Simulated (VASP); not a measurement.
ZnGeAs2, 4 atoms in the cell. The structure is trigonal, space group R3m (No. 160). Conventional cell: a = 4.070 Å, b = 4.070 Å, c = 19.774 Å, α = 90.00°, β = 90.00°, γ = 120.00°. Zn (site symmetry 3m) has 4 As at 2.42 to 2.56 Å within 3.2 Å. Ge (site symmetry 3m) has 4 As at 2.42 to 2.57 Å within 3.2 Å. Within 3.2 Å of As (site symmetry 3m) lie 1 Ge at 2.42 Å and 3 Zn at 2.42 Å. Within 3.4 Å of As (site symmetry 3m) lie 1 Zn at 2.56 Å and 3 Ge at 2.57 Å. 

* Program: VASP 6.6.1
* Task: single point
* Functional: PBEsol
* Potentials or basis: VASP PAW PBE potentials, release 64 (Zn, Ge_d, As)
* Cutoff: 500 eV
* k mesh: 6 × 6 × 6
* Occupations: fermi-dirac, width 0.05 eV
* Spin: no spin polarisation
* Dipole correction: no
* Further INCAR settings: ALGO = Normal; EDIFF = 1e-06; NBANDS = 26

Potentials or basis: VASP PAW PBE potentials, release 64 (Zn, Ge_d, As).

The run is started by

```bash
$ cat potpaw_PBE.64/Zn/POTCAR potpaw_PBE.64/Ge_d/POTCAR potpaw_PBE.64/As/POTCAR > POTCAR
$ mpirun -np 1 vasp_std > vasp.out
```

Hardware: 1 thread of Intel Xeon 8259CL (shared host).

Question: How long does it take, and how much memory?

Answer: It took 6.1 min on 1 thread of Intel Xeon 8259CL, with other jobs on the host, peak memory 0.44 GiB. Counts: scf iterations 13, k points 32.
